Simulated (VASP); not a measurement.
# CdS5 (C2) in VASP: single point with PBE

Aim: the single point of CdS5 with PBE.

Program: VASP 6.6.1. These are calculated values, not measurements. Logs are shortened: lines on timing, memory, paths and dates and some standing lists are left out, and cuts for length are marked.

## Step 1: The cell of the first run

The structure is monoclinic, space group C2 (No. 5). Conventional cell: a = 5.963 Å, b = 6.639 Å, c = 9.236 Å, α = 90.00°, β = 106.42°, γ = 90.00°. Within 3.5 Å of Cd (site symmetry 2) lie 6 S at 2.56 to 3.48 Å. S (site symmetry 1) has 2 S at 2.08 to 2.10 Å within 2.7 Å. S (site symmetry 2) has 2 S at 2.08 Å within 2.7 Å. Within 2.8 Å of S (site symmetry 1) lie 1 S at 2.10 Å and 2 Cd at 2.56 to 2.64 Å.

## Step 2: Single point, PBE

The input, INCAR:

```
SYSTEM = CdS5
PREC = Accurate
ENCUT = 630
EDIFF = 1E-6
ISMEAR = 0
SIGMA = 0.02
LREAL = .False.
LASPH = .True.
NELM = 120
ALGO = Normal
ISIF = 2
LWAVE = .False.
LCHARG = .False.
GGA = PE
NBANDS = 34
GGA_COMPAT = .False.
```

The input, KPOINTS:

```
regular mesh
0
Gamma
  6 6 4
  0 0 0
```

The input, POSCAR:

```
CdS5
1.0
    2.9812331219     -3.3194706827      0.0243104739
    2.9812331219      3.3194706827      0.0243104739
   -2.6822611823      0.0000000000      8.8380358408
Cd S
1 5
Direct
    0.0322018277      0.9677981723      0.0000000000
    0.7052603230      0.1887998574      0.6713392720
    0.9377446995      0.0622553005      0.5000000000
    0.8112001426      0.2947396770      0.3286607280
    0.5953124665      0.9357194593      0.1438413770
    0.0642805407      0.4046875335      0.8561586230
```

Potentials or basis: VASP PAW PBE potentials, release 64 (Cd_sv_GW, S).

The run is started by

```console
$ cat potpaw_PBE.64/Cd_sv_GW/POTCAR potpaw_PBE.64/S/POTCAR > POTCAR
$ mpirun -np 1 vasp_std > vasp.out
```

OUTCAR:

```text
SYSTEM = CdS5
   PREC = Accurate
   ENCUT = 630
   EDIFF = 1E-6
   ISMEAR = 0
   LREAL = .False.
   LASPH = .True.
   NELM = 120
   ISIF = 2
   GGA = PE

 ion  position               nearest neighbor table
   1  0.032  0.968  0.000-   5 2.56   6 2.56   5 2.64   6 2.64
   2  0.705  0.189  0.671-   3 2.08   6 2.10
   3  0.938  0.062  0.500-   2 2.08   4 2.08
   4  0.811  0.295  0.329-   3 2.08   5 2.10
   5  0.595  0.936  0.144-   4 2.10   1 2.56   1 2.64
   6  0.064  0.405  0.856-   2 2.10   1 2.56   1 2.64

  LATTYP: Found a base centered monoclinic cell.
 ALAT       =     5.9626644803
 B/A-ratio  =     1.1134185711
 C/A-ratio  =     1.5489874396
 COS(beta)  =    -0.2825983658

  Lattice vectors:

 A1 = (   2.9812331219,  -3.3194706827,   0.0243104739)
 A2 = (   2.9812331219,   3.3194706827,   0.0243104739)
 A3 = (  -2.6822611823,   0.0000000000,   8.8380358408)

Analysis of symmetry for initial positions (statically):
=====================================================================
 Subroutine PRICEL returns:
 Original cell was already a primitive cell.

 Routine SETGRP: Setting up the symmetry group for a
 base centered monoclinic supercell.

 Subroutine GETGRP returns: Found  2 space group operations
 (whereof  2 operations were pure point group operations)
 out of a pool of  4 trial point group operations.

The static configuration has the point symmetry C_2 .

Analysis of symmetry for dynamics (positions and initial velocities):
=====================================================================
 Subroutine PRICEL returns:
 Original cell was already a primitive cell.

 Routine SETGRP: Setting up the symmetry group for a
 base centered monoclinic supercell.

 Subroutine GETGRP returns: Found  2 space group operations
 (whereof  2 operations were pure point group operations)
 out of a pool of  4 trial point group operations.

The dynamic configuration has the point symmetry C_2 .

 Subroutine INISYM returns: Found  2 space group operations
 (whereof  2 operations are pure point group operations),
 and found     1 'primitive' translations

----------------------------------------------------------------------------------------

                                     Primitive cell

  volume of cell :     175.3574

  direct lattice vectors                    reciprocal lattice vectors
     2.981233122 -3.319470683  0.024310474     0.167301793 -0.150626424  0.050774529
     2.981233122  3.319470683  0.024310474     0.167301793  0.150626424  0.050774529
    -2.682261182  0.000000000  8.838035841    -0.000920382  0.000000000  0.112867985

  length of vectors
     4.461751622  4.461751622  9.236092387     0.230773184  0.230773184  0.112871737

  position of ions in fractional coordinates (direct lattice)
     0.032201828  0.967798172  0.000000000
     0.705260323  0.188799857  0.671339272
     0.937744700  0.062255300  0.500000000
     0.811200143  0.294739677  0.328660728
     0.595312466  0.935719459  0.143841377
     0.064280541  0.404687534  0.856158623

  ion indices of the primitive-cell ions
   primitive index   ion index
                 1           1
                 2           2
                 3           3
                 4           4
                 5           5
                 6           6

----------------------------------------------------------------------------------------

 KPOINTS: regular mesh

Automatic generation of k-mesh.
 Grid dimensions read from file:
 generate k-points for:    6    6    4

 Generating k-lattice:

  Cartesian coordinates                     Fractional coordinates (reciprocal lattice)
     0.027883632 -0.025104404  0.008462421     0.166666667 -0.000000000  0.000000000
     0.027883632  0.025104404  0.008462421    -0.000000000  0.166666667  0.000000000
    -0.000230096  0.000000000  0.028216996     0.000000000  0.000000000  0.250000000

  Length of vectors
     0.038462197  0.038462197  0.028217934

  Shift w.r.t. Gamma in fractional coordinates (k-lattice)
     0.000000000  0.000000000  0.000000000

 Subroutine IBZKPT returns following result:
 ===========================================

 Found     47 irreducible k-points:

 Following reciprocal coordinates:
            Coordinates               Weight
  0.000000  0.000000  0.000000      1.000000
  0.166667  0.000000 -0.000000      4.000000
  0.333333  0.000000 -0.000000      4.000000
  0.500000 -0.000000 -0.000000      2.000000
  0.166667  0.166667  0.000000      2.000000
  0.333333  0.166667 -0.000000      4.000000
[... 16 lines left out ...]
 -0.333333  0.166667  0.250000      4.000000
 -0.166667  0.166667  0.250000      4.000000
 [... further k-points ...]
   k-points           NKPTS =     47   k-points in BZ     NKDIM =     47   number of bands    NBANDS=     34
   number of dos      NEDOS =    301   number of ions     NIONS =      6
   total plane-waves  NPLWV = 128000
   dimension x,y,z NGX =    40 NGY =   40 NGZ =   80
   dimension x,y,z NGXF=    80 NGYF=   80 NGZF=  160
   ions per type =               1   5
   NGX,Y,Z   is equivalent  to a cutoff of  14.90, 14.90, 14.40 a.u.
   NGXF,Y,Z  is equivalent  to a cutoff of  29.81, 29.81, 28.80 a.u.
 SYSTEM =  CdS5
   PREC   = accura    normal or accurate (medium, high low for compatibility)
   ISTART =      0    job   : 0-new  1-cont  2-samecut
   ICHARG =      2    charge: 1-file 2-atom 10-const
   ISPIN  =      1    spin polarized calculation?
   LNONCOLLINEAR =      F non collinear calculations
   LSORBIT =      F    spin-orbit coupling
   LASPH  =      T    aspherical Exc in radial PAW
   ENCUT  =  630.0 eV  46.30 Ry    6.80 a.u.   9.13  9.13 18.90*2*pi/ulx,y,z
   NELM   =    120;   NELMIN=  2; NELMDL= -5     # of ELM steps
   EDIFF  = 0.1E-05   stopping-criterion for ELM
   LREAL  =      F    real-space projection
   EDIFFG = 0.1E-04   stopping-criterion for IOM
   NSW    =      0    number of steps for IOM
   IBRION =     -1    ionic relax: 0-MD 1-quasi-New 2-CG
   NFREE  =      0    steps in history (QN), initial steepest desc. (CG)
   ISIF   =      2    stress and relaxation
   ISYM   =      2    0-nonsym 1-usesym 2-fastsym
   POTIM  = 0.5000    time-step for ionic-motion
   TEBEG  =    0.0;   TEEND  =   0.0 temperature during run
   PSTRESS=    0.0 pullay stress
   NELECT =      50.0000    total number of electrons
   NUPDOWN=      -1.0000    fix difference up-down
   EMIN   =  10.00;   EMAX   =-10.00  energy-range for DOS
   EFERMI =   0.00;   METHOD = LEGACY
   ISMEAR =     0;   SIGMA  =   0.02  broadening in eV -4-tet -1-fermi 0-gaus
   EFERMI_NEDOS =   21; number of points for ismear=-14 and -15
   IALGO  =     38    algorithm
   IMIX   =      4    mixing-type and parameters
     AMIX     =   0.40;   BMIX     =  1.00
     AMIX_MAG =   1.60;   BMIX_MAG =  1.00
  volume/ion in A,a.u.               =      29.23       197.23
  Fermi-wavevector in a.u.,A,eV,Ry     =   1.077515  2.036209 15.796902  1.161040
  Thomas-Fermi vector in A             =   2.213429
   LORBIT       =      0    0 simple, 1 ext, 2 COOP (PROOUT), +10 PAW based schemes
   GGA     = PE    functional components
   LHFCALC =     F    Hartree Fock is set to
   AEXX    =    0.0000 exact exchange contribution
   IVDW    =     0    specifies the selected vdW correction
   LEPSILON=     F    determine dielectric tensor
   LRPA    =     F    only Hartree local field effects (RPA)
 non-spin polarized calculation
 Gauss-broadening in eV      SIGMA  =   0.02
  energy-cutoff  :      630.00
  volume of cell :      175.36
 maximum number of plane-waves:      6322
 NGX is ok and might be reduce to    40

 number of electron      49.9999998 magnetization

 Free energy of the ion-electron system (eV)
  ---------------------------------------------------
  ext. energy  EPLUGINS =         0.00000000
  ---------------------------------------------------
  free energy    TOTEN  =       -21.83753626 eV

  energy without entropy =      -21.83753626  energy(sigma->0) =      -21.83753626

 E-fermi :   1.6701     XC(G=0):  -7.8401

 val. band max:        1.5292351840   @ k =   0.1667   0.1667   0.2500
 cond. band min:       2.9341253741   @ k =   0.0000   0.0000   0.0000
 fundamental gap:      1.4048901902
 Fermi energy:         1.6701199166

 k-point     1 :       0.0000    0.0000    0.0000
  band No.  band energies     occupation
      1    -100.4103      2.00000
      2     -61.5041      2.00000
      3     -61.4624      2.00000
      4     -61.4468      2.00000
      5     -14.3842      2.00000
      6     -13.1123      2.00000
[... 26 lines left out ...]
     33       7.9884      0.00000
     34       8.3534      0.00000

 k-point     2 :       0.1667    0.0000   -0.0000
  band No.  band energies     occupation
      1    -100.4103      2.00000
      2     -61.5041      2.00000
      3     -61.4624      2.00000
      4     -61.4469      2.00000
      5     -14.3590      2.00000
      6     -13.1074      2.00000
[... 26 lines left out ...]
     33       7.9555      0.00000
     34       8.5604      0.00000

 k-point     3 :       0.3333    0.0000   -0.0000
  band No.  band energies     occupation
      1    -100.4103      2.00000
      2     -61.5041      2.00000
      3     -61.4625      2.00000
      4     -61.4469      2.00000
      5     -14.3074      2.00000
      6     -13.0955      2.00000
[... 26 lines left out ...]
     33       8.0073      0.00000
     34       8.6501      0.00000

 k-point     4 :       0.5000   -0.0000   -0.0000
  band No.  band energies     occupation
      1    -100.4103      2.00000
      2     -61.5041      2.00000
      3     -61.4625      2.00000
      4     -61.4469      2.00000
      5     -14.2811      2.00000
      6     -13.0887      2.00000
[... 26 lines left out ...]
     33       8.0570      0.00000
     34       8.6522      0.00000

 k-point     5 :       0.1667    0.1667    0.0000
  band No.  band energies     occupation
      1    -100.4103      2.00000
      2     -61.5041      2.00000
      3     -61.4624      2.00000
      4     -61.4468      2.00000
      5     -14.3312      2.00000
      6     -13.1104      2.00000
[... 621 lines left out ...]
 k-point    22 :       0.5000    0.1667    0.2500
  band No.  band energies     occupation
      1    -100.4103      2.00000
      2     -61.5041      2.00000
      3     -61.4625      2.00000
      4     -61.4469      2.00000
      5     -14.2615      2.00000
      6     -13.0579      2.00000
[... 26 lines left out ...]
     33       7.9709      0.00000
     34       8.3920      0.00000

 k-point    23 :      -0.3333    0.1667    0.2500
  band No.  band energies     occupation
      1    -100.4103      2.00000
      2     -61.5041      2.00000
      3     -61.4625      2.00000
      4     -61.4469      2.00000
      5     -14.2875      2.00000
      6     -13.0710      2.00000
[... 26 lines left out ...]
     33       7.7363      0.00000
     34       8.1919      0.00000

 k-point    24 :      -0.1667    0.1667    0.2500
  band No.  band energies     occupation
      1    -100.4103      2.00000
      2     -61.5041      2.00000
      3     -61.4625      2.00000
      4     -61.4469      2.00000
      5     -14.3303      2.00000
      6     -13.1227      2.00000
[... 26 lines left out ...]
     33       7.8579      0.00000
     34       8.3215      0.00000

 [... further k-points ...]
[... 5 lines left out ...]
  --------------------------------------------------------------------------------------
  -------------------------------------------------------------------------------------
  Total       -0.2360478     -0.1848720     -0.5478387      0.0000000      0.0000000     -0.0732212
  in kB       -2.1566840     -1.6891094     -5.0054062      0.0000000      0.0000000     -0.6689960
  external PRESSURE =      -2.9503999 kB  Pullay stress =       0.0000000 kB

 VOLUME and BASIS-vectors are now :
 -----------------------------------------------------------------------------
  energy-cutoff  :      630.00
  volume of cell :      175.36
      direct lattice vectors                 reciprocal lattice vectors
     2.981233122 -3.319470683  0.024310474     0.167301793 -0.150626424  0.050774529
     2.981233122  3.319470683  0.024310474     0.167301793  0.150626424  0.050774529
    -2.682261182  0.000000000  8.838035841    -0.000920382  0.000000000  0.112867985

 POSITION                                       TOTAL-FORCE (eV/Angst)
 -----------------------------------------------------------------------------------
      2.98123      3.10568      0.02431        -0.000000      0.008081      0.000000
      0.86469     -1.71438      5.95506         0.093949     -0.070660     -0.001038
      1.64010     -2.90616      4.44333        -0.000000      0.106098      0.000000
      2.41551     -1.71438      2.93160        -0.093949     -0.070660      0.001038
      4.17854      1.12997      1.30850         0.055785      0.013571      0.081517
     -0.89834      1.12997      7.57816        -0.055785      0.013571     -0.081517
 -----------------------------------------------------------------------------------
    total drift:                               -0.000000      0.000563     -0.000000

  FREE ENERGIE OF THE ION-ELECTRON SYSTEM (eV)
  ---------------------------------------------------
  free  energy   TOTEN  =       -21.8375362581 eV

  energy  without entropy=      -21.8375362581  energy(sigma->0) =      -21.83753626
```

Run time: 4.1 min. Hardware: 1 thread of Intel Xeon Platinum 8488C (Sapphire Rapids), shared host; peak memory 0.58 GiB.

Results:

```
Free energy            : -21.8375 eV
Pressure               : -0.3 GPa
Largest force          : 0.118 eV/Å
Band gap on the k mesh : 1.40 eV (least direct gap 1.62 eV)
```

Forces on the atoms (eV/Å):
```
Cd   0.000  0.008  0.000
S    0.094 -0.071 -0.001
S    0.000  0.106  0.000
S   -0.094 -0.071  0.001
S    0.056  0.014  0.082
S   -0.056  0.014 -0.082
```

A k mesh can miss the band edges.
